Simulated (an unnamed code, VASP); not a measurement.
# Ni2Ge: VASP beside the unnamed code

```
Ni Ge
1.0
     4.05140    0.00000    0.00000
    -2.02570    3.50862    0.00000
     0.00000    0.00000    5.11434
Ni Ge
4 2
Direct
  0.66667 0.33333 0.25000
  0.33333 0.66667 0.75000
  0.00000 0.00000 0.00000
  0.00000 0.00000 0.50000
  0.66667 0.33333 0.75000
  0.33333 0.66667 0.25000
```

Change from the starting cell: equal strain along all axes, cell held, atoms relaxed: +2.0 %.

Alike in both runs: task single point; functional PBEsol; k mesh 12 × 12 × 8; occupations gaussian, width 0.1 eV; no spin polarisation.

```csv
,VASP,unnamed code
version,VASP 6.6.1,unnamed code
potentials or method,"VASP PAW PBE potentials, release 64 (Ni, Ge_d)","scalar-relativistic, plane waves, PAW"
plane-wave cutoff (eV),520,420
valence electrons in the cell,68,100
```

The unnamed code gave:

* gap on the k mesh at the Fermi level (eV): none
* pressure (GPa): -10.5
* traceless stress, the component that is largest in VASP (GPa): 1.09

Problem. What did VASP give for the same quantities?

Solution. gap on the k mesh at the Fermi level (eV): none; pressure (GPa): -10.7; traceless stress, the component that is largest in VASP (GPa): 1.04.

VASP's potentials were made for PBE, not for PBEsol. A gap of «none» marks a metal or a gap that the smearing closes. With one functional, cell and mesh, what is left measures potentials, basis and numerics. VASP's potentials hold 68 valence electrons a cell and the unnamed code's 100, so a difference there can come from the potentials and not from the codes.

Time and hardware:

- unnamed code: 34 s of wall time on 1 thread of an Arm Neoverse V2, started by `dft run input.yaml --threads 1 --pin off --max-ram 2560MiB --backend cpu --events-out ev --progress --plain --runs-dir out`.

Each run was timed once on a host shared with other jobs, which can slow it. A time includes anything else that the run computed. The unnamed code was a development build. These times show the scale of the cost.
